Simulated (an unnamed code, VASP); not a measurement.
**Two plane-wave programs on BN**

INCAR

```
  PREC = Accurate
  ENCUT = 600
  EDIFF = 1E-6
  ISMEAR = 0
  SIGMA = 0.01
  LREAL = F
  LASPH = T
  NELM = 120
  ALGO = Normal
  ISIF = 2
  LWAVE = F
  LCHARG = F
  GGA = PS
  NBANDS = 16
  GGA_COMPAT = F
```

The input KPOINTS:

```
Automatic mesh
0
Gamma
  9 9 6
```

File POSCAR:

```
BN
1.0
    2.5385370396      0.0000000000      0.0000000000
   -1.2692685198      2.1984375648      0.0000000000
    0.0000000000      0.0000000000      4.2656941373
B N
2 2
Direct
    0.3333333333      0.6666666667     -0.0002814119
    0.6666666667      0.3333333333      0.4997185881
    0.3333333333      0.6666666667      0.3742814119
    0.6666666667      0.3333333333      0.8742814119
```

Input for the unnamed code:

```yaml
crystal:
  lattice:
    - [2.5385370396, 0.0, 0.0]
    - [-1.2692685198, 2.1984375648, 0.0]
    - [0.0, 0.0, 4.2656941373]
  atoms:
    - { symbol: B, position: [0.3333333333, 0.6666666667, -0.0002814119] }
    - { symbol: B, position: [0.6666666667, 0.3333333333, 0.4997185881] }
    - { symbol: "N", position: [0.3333333333, 0.6666666667, 0.3742814119] }
    - { symbol: "N", position: [0.6666666667, 0.3333333333, 0.8742814119] }
basis:
  ecutwfc: 420
kpoints:
  mp_grid: { grid: [9, 9, 6] }
  band_path:
    path:
      - [0.0, 0.0, 0.0]
      - [0.0, 0.0, 0.0]
      - [0.0, 0.0, 0.0]
      - [0.0, 0.0, 0.0]
      - [0.0, 0.0, 0.0]
      - [0.0, 0.0, 0.0]
      - [0.0, 0.0, 0.0]
      - [0.0, 0.0, 0.0]
      - [0.0, 0.0, 0.0]
      - [0.0, 0.0, 0.0]
      - [0.0, 0.0, 0.0]
      - [0.0, 0.0, 0.0]
      - [0.0, 0.0, 0.0]
      - [0.0, 0.0, 0.0]
      - [0.0, 0.0, 0.0]
      - [0.0, 0.0, 0.0]
      - [0.0, 0.0, 0.0]
      - [0.0, 0.0, 0.0]
      - [0.0, 0.0, 0.0]
      - [0.0, 0.0, 0.0]
      - [0.0, 0.0, 0.0]
      - [0.0, 0.0, 0.0]
      - [0.0, 0.0, 0.0]
      - [0.0, 0.0, 0.0]
      - [0.0, 0.0, 0.0]
      - [0.0, 0.0, 0.0]
      - [0.3, 0.0, 0.0]
      - [0.3166666667, 0.0, 0.0]
      - [0.3333333333, 0.0, 0.0]
      - [0.35, 0.0, 0.0]
      - [0.3666666667, 0.0, 0.0]
      - [0.3833333333, 0.0, 0.0]
      - [0.4, 0.0, 0.0]
      - [0.4166666667, 0.0, 0.0]
      - [0.4333333333, 0.0, 0.0]
      - [0.45, 0.0, 0.0]
      - [0.4666666667, 0.0, 0.0]
      - [0.4833333333, 0.0, 0.0]
      - [0.5, 0.0, 0.0]
      - [0.5, 0.0, 0.0]
      - [0.5, 0.0, 0.0416666667]
      - [0.5, 0.0, 0.0833333333]
      - [0.5, 0.0, 0.125]
      - [0.5, 0.0, 0.1666666667]
      - [0.5, 0.0, 0.2083333333]
      - [0.5, 0.0, 0.25]
      - [0.5, 0.0, 0.2916666667]
      - [0.5, 0.0, 0.3333333333]
      - [0.5, 0.0, 0.375]
      - [0.5, 0.0, 0.4166666667]
      - [0.5, 0.0, 0.4583333333]
      - [0.5, 0.0, 0.5]
      - [0.3333333333, 0.3333333333, 0.0]
      - [0.3333333333, 0.3333333333, 0.0]
      - [0.3333333333, 0.3333333333, 0.0]
      - [0.3333333333, 0.3333333333, 0.0]
      - [0.3333333333, 0.3333333333, 0.0]
      - [0.3333333333, 0.3333333333, 0.0]
      - [0.3333333333, 0.3333333333, 0.0]
      - [0.3333333333, 0.3333333333, 0.0]
      - [0.3333333333, 0.3333333333, 0.0]
      - [0.3333333333, 0.3333333333, 0.0]
      - [0.3333333333, 0.3333333333, 0.0]
      - [0.3333333333, 0.3333333333, 0.0]
      - [0.3333333333, 0.3333333333, 0.0]
      - [0.0, 0.0, 0.5]
      - [0.0, 0.0, 0.5]
      - [0.0, 0.0, 0.5]
      - [0.0, 0.0, 0.5]
      - [0.0, 0.0, 0.5]
      - [0.0, 0.0, 0.5]
      - [0.0, 0.0, 0.5]
      - [0.0, 0.0, 0.5]
      - [0.0, 0.0, 0.5]
      - [0.0, 0.0, 0.5]
      - [0.0, 0.0, 0.5]
      - [0.0, 0.0, 0.5]
      - [0.0, 0.0, 0.5]
    npoints: 1
hamiltonian:
  xc: pbesol
  pseudopotentials: { kind: paw, paw: { folder: soft_1 } }
scf:
  occupations: { method: fixed }
  n_extra_bands: 6
output:
  eigenvalues: true
```

Alike in both runs: task single point; functional PBEsol; k mesh 9 × 9 × 6; no spin polarisation.

|  | VASP | unnamed code |
| --- | --- | --- |
| version | VASP 6.6.1 | unnamed code |
| potentials or method | VASP PAW PBE potentials, release 64 (B, N) | scalar-relativistic, plane waves, PAW |
| plane-wave cutoff (eV) | 600 | 420 |
| occupations | gaussian, width 0.01 eV | fixed |
| valence electrons in the cell | 16 | 16 |

|  | VASP | unnamed code | unnamed code less VASP |
| --- | --- | --- | --- |
| gap on the k mesh at the Fermi level (eV) | 4.92 | 4.93 | +0.012 |
| least direct gap on the mesh (eV) | 7.97 | 7.97 | -0.001 |

VASP's potentials were made for PBE, not for PBEsol, and the unnamed code warns of the same on its side.

Run times:

|  | unnamed code | VASP |
| --- | --- | --- |
| wall time | 0.83 s | not given |
| run on | 4 threads | 1 core |
| processor | Intel Xeon Platinum 8259CL (Skylake/Cascade Lake) | Intel Xeon 8259CL |
| launch command | `dft run input.yaml --threads 4 --pin off --max-ram 10240MiB --backend cpu --events-out ev --progress --plain --runs-dir out` | `mpirun -np 1 vasp_std > vasp.out` |

Each time is that of a single run on a shared host, so it is rough. A time includes anything else that the run computed. The unnamed code was a development build.
